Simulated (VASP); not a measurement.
A run of VASP 6.6.1 is set up as follows.

File INCAR:

```
ALGO = Normal
EDIFF = 1E-6
ENCUT = 520
GGA = CA
ISIF = 2
ISMEAR = -1
LASPH = T
LCHARG = T
LELF = T
LREAL = F
LVHAR = T
LWAVE = F
NBANDS = 13
NELM = 80
PREC = Accurate
SIGMA = 0.08
```

File KPOINTS:

```
k-points
0
Gamma
  15 15 15
```

POSCAR

```
AlCo
1.0
    0.0000000000      2.0168308394      2.0168308394
    2.0168308394      0.0000000000      2.0168308394
    2.0168308394      2.0168308394      0.0000000000
Co Al
1 1
Direct
    0.0000000000      0.0000000000      0.0000000000
    0.5000000000      0.5000000000      0.5000000000
```

Potentials or basis: VASP PAW LDA potentials, release 64 (Co, Al).

The run is started by

```console
$ cat potpaw_LDA.64/Co/POTCAR potpaw_LDA.64/Al/POTCAR > POTCAR
$ mpirun -np 1 vasp_std > vasp.out
```

Task: What does it give for the band gap on the k mesh?

Result: Zero (bands 6 and 7 overlap by 0.16 eV).

Task: Estimate the pressure.

Result: 159.2 GPa.

Caveat: the cell stands under pressure; the run has no spin polarisation. Spin polarisation is off, so any magnetic state and its effect on volume and gap are missing.

Cost: the LDA single point behind this (2 atoms in its input) took 21 s on one MPI rank of Intel Xeon 8259CL. The host was shared, so the time is rough.
